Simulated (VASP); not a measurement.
# Al4B3Sb (Pmn2_1) in VASP: single point with PBE

Aim: the single point of Al4B3Sb with PBE.

All numbers are computed with VASP 6.6.1; they aren't measurements. Logs are shortened: lines on timing, memory, paths and dates and some standing lists are left out, and cuts for length are marked.

**1. The cell of the first run**

It takes space group Pmn2_1 (No. 31, orthorhombic). The conventional cell has a = 7.302 Å, b = 6.385 Å, c = 5.486 Å, α = 90.00°, β = 90.00°, γ = 90.00°. Al (site symmetry m) has 3 B at 2.23 to 2.27 Å and 2 Sb at 2.59 to 2.89 Å and 3 Al at 2.72 to 2.76 Å within 2.9 Å. Within 2.9 Å of Al (site symmetry 1) lie 3 B at 2.15 to 2.19 Å and 2 Al at 2.72 to 2.86 Å. Al (site symmetry m) has 3 B at 2.15 to 2.19 Å and 1 Al at 2.76 Å within 2.8 Å. Within 2.8 Å of B (site symmetry 1) lie 4 Al at 2.15 to 2.27 Å and 1 Sb at 2.39 Å. Within 2.9 Å of B (site symmetry m) lie 4 Al at 2.16 to 2.23 Å and 1 Sb at 2.35 Å. Within 3.3 Å of Sb (site symmetry m) lie 3 B at 2.35 to 2.39 Å and 5 Al at 2.59 to 3.28 Å.

**2. Single point, PBE**

INCAR

```
SYSTEM = Al4B3Sb
PREC = Accurate
ENCUT = 500
EDIFF = 1E-6
ISMEAR = 0
SIGMA = 0.2
LREAL = .FALSE.
LASPH = .TRUE.
NELM = 120
ALGO = Normal
ISIF = 2
LWAVE = .FALSE.
LCHARG = .FALSE.
GGA = PE
NBANDS = 40
GGA_COMPAT = .FALSE.
```

KPOINTS

```
regular mesh
0
G
  3 3 3
  0 0 0
```

POSCAR

```
Al4B3Sb
1.0
    7.3017619411      0.0000000000      0.0000000000
    0.0000000000      6.3847812430      0.0000000000
    0.0000000000      0.0000000000      5.4858661100
Al B Sb
8 6 2
Direct
    0.5000000000      0.1622904919      1.1412551985
    0.8038647779      0.3645877728      0.3025175038
    0.1961352221      0.3645877728      0.3025175038
    0.5000000000      0.7544687882      0.3096353410
    0.0000000000      0.8377095081      0.6412551985
    0.3038647779      0.6354122272      0.8025175038
    0.0000000000      0.2455312118      0.8096353410
    0.6961352221      0.6354122272      0.8025175038
    0.7253196725      0.3172628918     -0.0779650740
    0.2746803275      0.3172628918     -0.0779650740
    0.5000000000      0.8630383261     -0.0685384486
    0.2253196725      0.6827371082      0.4220349260
    0.7746803275      0.6827371082      0.4220349260
    0.0000000000      0.1369616739      0.4314615514
    0.5000000000      0.1539853001      0.6685430496
    0.0000000000      0.8460146999      0.1685430496
```

Potentials or basis: VASP PAW PBE potentials, release 64 (Al, B, Sb).

Started as:

```
$ cat potpaw_PBE.64/Al/POTCAR potpaw_PBE.64/B/POTCAR potpaw_PBE.64/Sb/POTCAR > POTCAR
$ mpirun -np 1 vasp_std > vasp.out
```

OUTCAR:

```text
SYSTEM = Al4B3Sb
   PREC = Accurate
   ENCUT = 500
   EDIFF = 1E-6
   ISMEAR = 0
   LREAL = .FALSE.
   LASPH = .TRUE.
   NELM = 120
   ISIF = 2
   GGA = PE

 ion  position               nearest neighbor table
   1  0.500  0.162  0.141-  11 2.23  10 2.27   9 2.27  15 2.59   2 2.72   3 2.72   4 2.76  15 2.89

   2  0.804  0.365  0.303-  13 2.15  14 2.16   9 2.19   1 2.72   3 2.86   7 3.15   7 3.22  15 3.28
                             4 3.33   8 3.34   8 3.34  16 3.47
   3  0.196  0.365  0.303-  12 2.15  14 2.16  10 2.19   1 2.72   2 2.86   7 3.15   7 3.22  15 3.28
                             4 3.33   6 3.34   6 3.34  16 3.47
   4  0.500  0.754  0.310-  12 2.15  13 2.15  11 2.19   1 2.76   8 3.15   6 3.15   6 3.22   8 3.22
                            15 3.22   2 3.33   3 3.33
   5  0.000  0.838  0.641-  14 2.23  13 2.27  12 2.27  16 2.59   6 2.72   8 2.72   7 2.76  16 2.89

   6  0.304  0.635  0.803-  10 2.15  11 2.16  12 2.19   5 2.72   8 2.86   4 3.15   4 3.22  16 3.28
                             7 3.33   3 3.34   3 3.34  15 3.47
   7  0.000  0.246  0.810-   9 2.15  10 2.15  14 2.19   5 2.76   2 3.15   3 3.15   2 3.22   3 3.22
                            16 3.22   6 3.33   8 3.33
   8  0.696  0.635  0.803-   9 2.15  11 2.16  13 2.19   5 2.72   6 2.86   4 3.15   4 3.22  16 3.28
                             7 3.33   2 3.34   2 3.34  15 3.47
   9  0.725  0.317  0.922-   8 2.15   7 2.15   2 2.19   1 2.27  15 2.39
  10  0.275  0.317  0.922-   6 2.15   7 2.15   3 2.19   1 2.27  15 2.39
  11  0.500  0.863  0.931-   6 2.16   8 2.16   4 2.19   1 2.23  15 2.35
  12  0.225  0.683  0.422-   3 2.15   4 2.15   6 2.19   5 2.27  16 2.39
  13  0.775  0.683  0.422-   2 2.15   4 2.15   8 2.19   5 2.27  16 2.39
  14  0.000  0.137  0.431-   2 2.16   3 2.16   7 2.19   5 2.23  16 2.35
  15  0.500  0.154  0.669-  11 2.35  10 2.39   9 2.39   1 2.59   1 2.89   4 3.22   3 3.28   2 3.28
                             6 3.47   8 3.47
  16  0.000  0.846  0.169-  14 2.35  13 2.39  12 2.39   5 2.59   5 2.89   7 3.22   6 3.28   8 3.28
                             2 3.47   3 3.47

  LATTYP: Found a simple orthorhombic cell.
 ALAT       =     5.4858661100
 B/A-ratio  =     1.1638602027
 C/A-ratio  =     1.3310135163

  Lattice vectors:

 A1 = (   0.0000000000,   0.0000000000,  -5.4858661100)
 A2 = (   0.0000000000,   6.3847812430,   0.0000000000)
 A3 = (   7.3017619411,   0.0000000000,   0.0000000000)

Analysis of symmetry for initial positions (statically):
=====================================================================
 Subroutine PRICEL returns:
 Original cell was already a primitive cell.

 Routine SETGRP: Setting up the symmetry group for a
 simple orthorhombic supercell.

 Subroutine GETGRP returns: Found  4 space group operations
 (whereof  2 operations were pure point group operations)
 out of a pool of  8 trial point group operations.

The static configuration has the point symmetry C_1h.
 The point group associated with its full space group is C_2v.

Analysis of symmetry for dynamics (positions and initial velocities):
=====================================================================
 Subroutine PRICEL returns:
 Original cell was already a primitive cell.

 Routine SETGRP: Setting up the symmetry group for a
 simple orthorhombic supercell.

 Subroutine GETGRP returns: Found  4 space group operations
 (whereof  2 operations were pure point group operations)
 out of a pool of  8 trial point group operations.

The dynamic configuration has the point symmetry C_1h.
 The point group associated with its full space group is C_2v.

 Subroutine INISYM returns: Found  4 space group operations
 (whereof  2 operations are pure point group operations),
 and found     1 'primitive' translations

----------------------------------------------------------------------------------------

                                     Primitive cell

  volume of cell :     255.7519

  direct lattice vectors                    reciprocal lattice vectors
     7.301761941  0.000000000  0.000000000     0.136953246  0.000000000  0.000000000
     0.000000000  6.384781243  0.000000000     0.000000000  0.156622437  0.000000000
     0.000000000  0.000000000  5.485866110     0.000000000  0.000000000  0.182286622

  length of vectors
     7.301761941  6.384781243  5.485866110     0.136953246  0.156622437  0.182286622

  position of ions in fractional coordinates (direct lattice)
     0.500000000  0.162290492  0.141255198
     0.803864778  0.364587773  0.302517504
     0.196135222  0.364587773  0.302517504
     0.500000000  0.754468788  0.309635341
     0.000000000  0.837709508  0.641255198
     0.303864778  0.635412227  0.802517504
[... 8 lines left out ...]
     0.500000000  0.153985300  0.668543050
     0.000000000  0.846014700  0.168543050

  ion indices of the primitive-cell ions
   primitive index   ion index
                 1           1
                 2           2
                 3           3
                 4           4
                 5           5
                 6           6
[... 8 lines left out ...]
                15          15
                16          16

----------------------------------------------------------------------------------------

 KPOINTS: regular mesh

Automatic generation of k-mesh.
 Grid dimensions read from file:
 generate k-points for:    3    3    3

 Generating k-lattice:

  Cartesian coordinates                     Fractional coordinates (reciprocal lattice)
     0.045651082  0.000000000  0.000000000     0.333333333  0.000000000  0.000000000
     0.000000000  0.052207479  0.000000000     0.000000000  0.333333333  0.000000000
     0.000000000  0.000000000  0.060762207     0.000000000  0.000000000  0.333333333

  Length of vectors
     0.045651082  0.052207479  0.060762207

  Shift w.r.t. Gamma in fractional coordinates (k-lattice)
     0.000000000  0.000000000  0.000000000

 Subroutine IBZKPT returns following result:
 ===========================================

 Found      8 irreducible k-points:

 Following reciprocal coordinates:
            Coordinates               Weight
  0.000000  0.000000  0.000000      1.000000
  0.333333  0.000000  0.000000      2.000000
  0.000000  0.333333  0.000000      2.000000
  0.333333  0.333333  0.000000      4.000000
  0.000000  0.000000  0.333333      2.000000
  0.333333  0.000000  0.333333      4.000000
  0.000000  0.333333  0.333333      4.000000
  0.333333  0.333333  0.333333      8.000000
   k-points           NKPTS =      8   k-points in BZ     NKDIM =      8   number of bands    NBANDS=     40
   number of dos      NEDOS =    301   number of ions     NIONS =     16
   total plane-waves  NPLWV = 103680
   dimension x,y,z NGX =    54 NGY =   48 NGZ =   40
   dimension x,y,z NGXF=   108 NGYF=   96 NGZF=   80
   ions per type =               8   6   2
   NGX,Y,Z   is equivalent  to a cutoff of  12.29, 12.50, 12.12 a.u.
   NGXF,Y,Z  is equivalent  to a cutoff of  24.59, 25.00, 24.24 a.u.
 SYSTEM =  Al4B3Sb
   PREC   = accura    normal or accurate (medium, high low for compatibility)
   ISTART =      0    job   : 0-new  1-cont  2-samecut
   ICHARG =      2    charge: 1-file 2-atom 10-const
   ISPIN  =      1    spin polarized calculation?
   LNONCOLLINEAR =      F non collinear calculations
   LSORBIT =      F    spin-orbit coupling
   LASPH  =      T    aspherical Exc in radial PAW
   ENCUT  =  500.0 eV  36.75 Ry    6.06 a.u.  13.31 11.64 10.00*2*pi/ulx,y,z
   NELM   =    120;   NELMIN=  2; NELMDL= -5     # of ELM steps
   EDIFF  = 0.1E-05   stopping-criterion for ELM
   LREAL  =      F    real-space projection
   EDIFFG = 0.1E-04   stopping-criterion for IOM
   NSW    =      0    number of steps for IOM
   IBRION =     -1    ionic relax: 0-MD 1-quasi-New 2-CG
   NFREE  =      0    steps in history (QN), initial steepest desc. (CG)
   ISIF   =      2    stress and relaxation
   ISYM   =      2    0-nonsym 1-usesym 2-fastsym
   POTIM  = 0.5000    time-step for ionic-motion
   TEBEG  =    0.0;   TEEND  =   0.0 temperature during run
   PSTRESS=    0.0 pullay stress
   NELECT =      52.0000    total number of electrons
   NUPDOWN=      -1.0000    fix difference up-down
   EMIN   =  10.00;   EMAX   =-10.00  energy-range for DOS
   EFERMI =   0.00;   METHOD = LEGACY
   ISMEAR =     0;   SIGMA  =   0.20  broadening in eV -4-tet -1-fermi 0-gaus
   EFERMI_NEDOS =   21; number of points for ismear=-14 and -15
   IALGO  =     38    algorithm
   IMIX   =      4    mixing-type and parameters
     AMIX     =   0.40;   BMIX     =  1.00
     AMIX_MAG =   1.60;   BMIX_MAG =  1.00
  volume/ion in A,a.u.               =      15.98       107.87
  Fermi-wavevector in a.u.,A,eV,Ry     =   0.962653  1.819150 12.608523  0.926700
  Thomas-Fermi vector in A             =   2.092130
   LORBIT       =      0    0 simple, 1 ext, 2 COOP (PROOUT), +10 PAW based schemes
   GGA     = PE    functional components
   LHFCALC =     F    Hartree Fock is set to
   AEXX    =    0.0000 exact exchange contribution
   IVDW    =     0    specifies the selected vdW correction
   LEPSILON=     F    determine dielectric tensor
   LRPA    =     F    only Hartree local field effects (RPA)
 non-spin polarized calculation
 Gauss-broadening in eV      SIGMA  =   0.20
  energy-cutoff  :      500.00
  volume of cell :      255.75
 maximum number of plane-waves:      6521
 NGX is ok and might be reduce to    54

 number of electron      52.0000000 magnetization

 Free energy of the ion-electron system (eV)
  ---------------------------------------------------
  ext. energy  EPLUGINS =         0.00000000
  ---------------------------------------------------
  free energy    TOTEN  =       -71.42499096 eV

  energy without entropy =      -71.32596190  energy(sigma->0) =      -71.37547643

 E-fermi :   6.3784     XC(G=0):  -9.9362

 val. band max:        6.3305432478   @ k =   0.0000   0.3333   0.3333
 cond. band min:       6.4112784018   @ k =   0.0000   0.0000   0.3333
 fundamental gap:      0.0807351540
 Fermi energy:         6.3784068386

 k-point     1 :       0.0000    0.0000    0.0000
  band No.  band energies     occupation
      1      -5.8225      2.00000
      2      -4.8253      2.00000
      3      -2.2606      2.00000
      4      -2.1990      2.00000
      5      -1.7548      2.00000
      6      -0.7973      2.00000
[... 317 lines left out ...]
     37      10.1890      0.00000
     38      10.4292      0.00000
 [bands above 38 left out]

------------------------ aborting loop because EDIFF is reached ----------------------------------------

  FORCE on cell =-STRESS in cart. coord.  units (eV):
  Direction    XX          YY          ZZ          XY          YZ          ZX
  --------------------------------------------------------------------------------------
  -------------------------------------------------------------------------------------
  Total        0.5512144      0.4481277      0.6896647      0.0000000      0.0000000      0.0000000
  in kB        3.4531247      2.8073303      4.3204567      0.0000000      0.0000000      0.0000000
  external PRESSURE =       3.5269706 kB  Pullay stress =       0.0000000 kB

 VOLUME and BASIS-vectors are now :
 -----------------------------------------------------------------------------
  energy-cutoff  :      500.00
  volume of cell :      255.75
      direct lattice vectors                 reciprocal lattice vectors
     7.301761941  0.000000000  0.000000000     0.136953246  0.000000000  0.000000000
     0.000000000  6.384781243  0.000000000     0.000000000  0.156622437  0.000000000
     0.000000000  0.000000000  5.485866110     0.000000000  0.000000000  0.182286622

 POSITION                                       TOTAL-FORCE (eV/Angst)
 -----------------------------------------------------------------------------------
      3.65088      1.03619      0.77491         0.000000      0.010426      0.029850
      5.86963      2.32781      1.65957        -0.044669     -0.005244      0.001541
      1.43213      2.32781      1.65957         0.044669     -0.005244      0.001541
      3.65088      4.81712      1.69862         0.000000      0.003948     -0.013576
      0.00000      5.34859      3.51784         0.000000     -0.010426      0.029850
      2.21875      4.05697      4.40250        -0.044669      0.005244      0.001541
[... 8 lines left out ...]
      3.65088      0.98316      3.66754         0.000000     -0.012158     -0.059047
      0.00000      5.40162      0.92460         0.000000      0.012158     -0.059047
 -----------------------------------------------------------------------------------
    total drift:                               -0.000000      0.000000      0.000865

  FREE ENERGIE OF THE ION-ELECTRON SYSTEM (eV)
  ---------------------------------------------------
  free  energy   TOTEN  =       -71.4249909627 eV

  energy  without entropy=      -71.3259618997  energy(sigma->0) =      -71.37547643
```

It took 66 s on 1 thread of Intel Xeon 8481C, shared host; peak memory 0.34 GiB.

Results:

```
Free energy            : -71.4250 eV
Pressure               : 0.4 GPa
Largest force          : 0.060 eV/Å
Band gap on the k mesh : zero (bands 26 and 27 overlap by 0.38 eV)
```

Forces on the atoms (eV/Å):
```
Al   0.000  0.010  0.030
Al  -0.045 -0.005  0.002
Al   0.045 -0.005  0.002
Al   0.000  0.004 -0.014
Al   0.000 -0.010  0.030
Al  -0.045  0.005  0.002
Al   0.000 -0.004 -0.014
Al   0.045  0.005  0.002
B   -0.020  0.026  0.008
B    0.020  0.026  0.008
B    0.000 -0.046  0.023
B   -0.020 -0.026  0.008
B    0.020 -0.026  0.008
B    0.000  0.046  0.023
Sb   0.000 -0.012 -0.059
Sb   0.000  0.012 -0.059
```

Caveat: the k points lie up to 0.38 Å⁻¹ apart; semilocal functionals underestimate gaps, and a narrow one can read as zero; spin-orbit coupling is left out, which moves the levels of the heavy elements.

The gap in the log of VASP goes by the Fermi energy; the results here count the filled bands.